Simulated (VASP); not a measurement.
# In3B2H3 (P1) in VASP: further runs, part 2 of 2

VASP 6.6.1.

### Step 3. Single point, PBE

File INCAR:

```
ALGO = Normal ; EDIFF = 1E-6
ENCUT = 500 ; GGA = PE
GGA_COMPAT = False ; ISIF = 2
ISMEAR = 0 ; LASPH = True
LCHARG = False ; LREAL = False
LWAVE = False ; NBANDS = 34
NELM = 120 ; PREC = Accurate
SIGMA = 0.1
```

File KPOINTS:

```
k-points
0
Gamma
  6 4 2
```

File POSCAR:

```
In3B2H3
1.0
    3.1781398399      0.0000000000      0.0000000000
   -0.0345195113      4.6673750862      0.0000000000
   -1.2157888145     -0.3008471070      8.5904468096
In B H
3 2 3
Direct
    0.8462230230      0.7705527806      0.7930885268
    0.9532623483      0.7998101354      0.1853923873
    0.3939872751      0.2793283688      0.9764920161
    0.9276523536      0.7272508416      0.5115795465
    0.4202679612      0.5747727501      0.5482303420
    0.6557264561      0.5493666192      0.4296691272
    0.8693975244      0.9694574562      0.4655331486
    0.4334830583      0.3294610482      0.5900149056
```

Potentials or basis: VASP PAW PBE potentials, release 64 (In_d, B, H).

Command:

```bash
$ cat potpaw_PBE.64/In_d/POTCAR potpaw_PBE.64/B/POTCAR potpaw_PBE.64/H/POTCAR > POTCAR
$ mpirun -np 1 vasp_std > vasp.out
```

OUTCAR:

```text
EDIFF = 1E-6
   ENCUT = 500
   GGA = PE
   ISIF = 2
   ISMEAR = 0
   LASPH = True
   LREAL = False
   NELM = 120
   PREC = Accurate

 ion  position               nearest neighbor table
   1  0.846  0.771  0.793-   4 2.49   5 2.50   3 3.18   3 3.22   3 3.27   3 3.27   2 3.37
   2  0.953  0.800  0.185-   4 2.88   3 3.30   3 3.33   3 3.35   1 3.37   3 3.41
   3  0.394  0.279  0.976-   1 3.18   1 3.22   1 3.27   1 3.27   2 3.30   2 3.33   2 3.35   2 3.41

   4  0.928  0.727  0.512-   7 1.22   6 1.31   5 1.72   5 1.83   1 2.49   2 2.88
   5  0.420  0.575  0.548-   8 1.21   6 1.36   4 1.72   4 1.83   1 2.50
   6  0.656  0.549  0.430-   4 1.31   5 1.36
   7  0.869  0.969  0.466-   4 1.22
   8  0.433  0.329  0.590-   5 1.21

  LATTYP: Found a triclinic cell.
 ALAT       =     8.8168649143
 B/A-ratio  =     0.3604614419
 C/A-ratio  =     0.5293834919
 COS(alpha) =     0.0073957131
 COS(beta)  =     0.0357668931
 COS(gamma) =     0.2225678906

  Lattice vectors:

 A1 = (  -1.9623510254,   0.3008471070,  -8.5904468096)
 A2 = (  -3.1781398399,   0.0000000000,   0.0000000000)
 A3 = (  -0.0345195113,   4.6673750862,   0.0000000000)

Analysis of symmetry for initial positions (statically):
=====================================================================
 Subroutine PRICEL returns:
 Original cell was already a primitive cell.

 Routine SETGRP: Setting up the symmetry group for a
 triclinic supercell.

 Subroutine GETGRP returns: Found  1 space group operations
 (whereof  1 operations were pure point group operations)
 out of a pool of  2 trial point group operations.

The static configuration has the point symmetry C_1 .

Analysis of symmetry for dynamics (positions and initial velocities):
=====================================================================
 Subroutine PRICEL returns:
 Original cell was already a primitive cell.

 Routine SETGRP: Setting up the symmetry group for a
[... 135 lines left out ...]
   IALGO  =     38    algorithm
   IMIX   =      4    mixing-type and parameters
     AMIX     =   0.40;   BMIX     =  1.00
     AMIX_MAG =   1.60;   BMIX_MAG =  1.00
  volume/ion in A,a.u.               =      15.93       107.49
  Fermi-wavevector in a.u.,A,eV,Ry     =   1.182319  2.234259 19.019296  1.397879
  Thomas-Fermi vector in A             =   2.318576
   LORBIT       =      0    0 simple, 1 ext, 2 COOP (PROOUT), +10 PAW based schemes
   GGA     = PE    functional components
   LHFCALC =     F    Hartree Fock is set to
   AEXX    =    0.0000 exact exchange contribution
   IVDW    =     0    specifies the selected vdW correction
   LEPSILON=     F    determine dielectric tensor
   LRPA    =     F    only Hartree local field effects (RPA)
 non-spin polarized calculation
 Gauss-broadening in eV      SIGMA  =   0.10
  energy-cutoff  :      500.00
  volume of cell :      127.43
 maximum number of plane-waves:      3256
   NGX = 11   NGY = 17   NGZ = 31

 number of electron      48.0000008 magnetization

 Free energy of the ion-electron system (eV)
  ---------------------------------------------------
  ext. energy  EPLUGINS =         0.00000000
  ---------------------------------------------------
  free energy    TOTEN  =       -29.95855088 eV

  energy without entropy =      -29.94597913  energy(sigma->0) =      -29.95226500

 E-fermi :   4.4377     XC(G=0):  -9.2147

 val. band max:        4.3880834221   @ k =   0.3333   0.0000   0.0000
 cond. band min:       4.4531030053   @ k =  -0.1667   0.2500   0.0000
 fundamental gap:      0.0650195832
 Fermi energy:         4.4376577960

 k-point     1 :       0.0000    0.0000    0.0000
  band No.  band energies     occupation
      1     -10.3463      2.00000
      2     -10.2485      2.00000
      3     -10.1995      2.00000
      4     -10.1381      2.00000
      5     -10.1108      2.00000
      6     -10.0903      2.00000
[... 877 lines left out ...]
     33      11.4445      0.00000
     34      11.7276      0.00000

 [... further k-points ...]
[... 5 lines left out ...]
  --------------------------------------------------------------------------------------
  -------------------------------------------------------------------------------------
  Total       -0.9031363      0.9658746      0.3644324     -0.0774468     -0.2401168      0.0469207
  in kB      -11.3553993     12.1442264      4.5821159     -0.9737613     -3.0190589      0.5899476
  external PRESSURE =       1.7903144 kB  Pullay stress =       0.0000000 kB

 VOLUME and BASIS-vectors are now :
 -----------------------------------------------------------------------------
  energy-cutoff  :      500.00
  volume of cell :      127.43
      direct lattice vectors                 reciprocal lattice vectors
     3.178139840  0.000000000  0.000000000     0.314649465  0.002327121  0.044613210
    -0.034519511  4.667375086  0.000000000     0.000000000  0.214253190  0.007503388
    -1.215788814 -0.300847107  8.590446810     0.000000000  0.000000000  0.116408380

 POSITION                                       TOTAL-FORCE (eV/Angst)
 -----------------------------------------------------------------------------------
      1.69859      3.35786      6.81298         0.024450      0.036783     -0.062570
      2.77659      3.67724      1.59260         0.017986      0.033978      0.042421
      0.05530      1.00996      8.38850        -0.019758     -0.038074     -0.092847
      2.30113      3.24045      4.39470         0.010096      0.011456      0.082177
      0.64930      2.51775      4.70954         0.002186     -0.014856     -0.011133
      1.54264      2.43484      3.69105        -0.051192     -0.015234      0.057277
      2.16361      4.38477      3.99914         0.011567     -0.018172     -0.014207
      0.64896      1.36021      5.06849         0.004665      0.004120     -0.001118
 -----------------------------------------------------------------------------------
    total drift:                                0.000630     -0.000175      0.000396

  FREE ENERGIE OF THE ION-ELECTRON SYSTEM (eV)
  ---------------------------------------------------
  free  energy   TOTEN  =       -29.9585508829 eV

  energy  without entropy=      -29.9459791255  energy(sigma->0) =      -29.95226500
```

stdout:

```text
POSCAR found type information on POSCAR InB H
 POSCAR found :  3 types and       8 ions
 scaLAPACK will be used
 LDA part: xc-table for (Slater+PW92), standard interpolation
 POSCAR, INCAR and KPOINTS ok, starting setup
 FFT: planning ... GRIDC
 FFT: planning ... GRID_SOFT
 FFT: planning ... GRID
 WAVECAR not read
 entering main loop
```

Wall time 88 s (1 thread of Intel Xeon Platinum 8259CL at 2.50GHz (Skylake/Cascade Lake), shared host); peak memory 0.27 GiB.

Results:

| Property | Result |
| --- | --- |
| Free energy | -29.9586 eV |
| Pressure | 0.2 GPa |
| Largest force | 0.102 eV/Å |
| Band gap on the k mesh | zero (bands 24 and 25 overlap by 1.43 eV) |

Forces on the atoms (eV/Å):
```
In   0.024  0.037 -0.063
In   0.018  0.034  0.042
In  -0.020 -0.038 -0.093
B    0.010  0.011  0.082
B    0.002 -0.015 -0.011
H   -0.051 -0.015  0.057
H    0.012 -0.018 -0.014
H    0.005  0.004 -0.001
```

Stress tensor (GPa, compression positive):
```
-1.14 -0.10  0.06
-0.10  1.21 -0.30
 0.06 -0.30  0.46
```

Caveat: the k points lie up to 0.37 Å⁻¹ apart, too coarse for converged energies and pressures of a metal; spin-orbit coupling is left out, which moves the levels of the heavy elements.

The gap in the log of VASP goes by the Fermi energy; the results here count the filled bands.